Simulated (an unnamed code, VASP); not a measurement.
One calculation of KCl, two programs

```
K Cl
1.0
     0.00000   -3.12070   -3.12070
    -3.12070    0.00000   -3.12070
     3.12070    3.12070   -6.24141
K Cl
2 2
Direct
  0.50685 0.51450 0.49186
  0.04197 0.96923 0.99186
  0.72308 0.75897 0.75897
  0.22308 0.25897 0.25897
```

Change from the starting cell: mode 4 frozen in at -0.091 Å and mode 9 at -0.112 Å (largest displacements).

Alike in both runs: task single point; functional PBEsol; k mesh 6 × 6 × 6; occupations gaussian, width 0.05 eV; no spin polarisation.

|  | VASP | unnamed code |
| --- | --- | --- |
| version | VASP 6.6.1 | unnamed code |
| potentials or method | VASP PAW PBE potentials, release 64 (K_sv, Cl) | scalar-relativistic, plane waves, PAW |
| plane-wave cutoff (eV) | 520 | 420 |
| valence electrons in the cell | 32 | 32 |

VASP gave:

| Item | Value |
| --- | --- |
| gap on the k mesh at the Fermi level (eV) | 5.11 |
| least direct gap on the mesh (eV) | 5.11 |
| pressure (GPa) | 0.5 |
| traceless stress, the component that is largest in VASP (GPa) | 0.89 |
| rms of the force components (eV/Å) | 0.211 |

Problem. Estimate the unnamed code's values.

Solution. gap on the k mesh at the Fermi level (eV): 5.12; least direct gap on the mesh (eV): 5.12; pressure (GPa): 0.4; traceless stress, the component that is largest in VASP (GPa): 0.88; rms of the force components (eV/Å): 0.207.

VASP's potentials were made for PBE, not for PBEsol. Atom by atom the forces differ by 0.005 eV/Å (rms over components).

Time and hardware:

- unnamed code: 10 s of wall time on 1 thread of an Intel Xeon 6975P-C (Granite Rapids), started by `dft run input.yaml --threads 1 --pin off --max-ram 2048MiB --backend cpu --events-out ev --progress --plain --runs-dir out`.

Each time is that of a single run on a shared host, so it is rough. A time includes anything else that the run computed. The unnamed code was a development build.
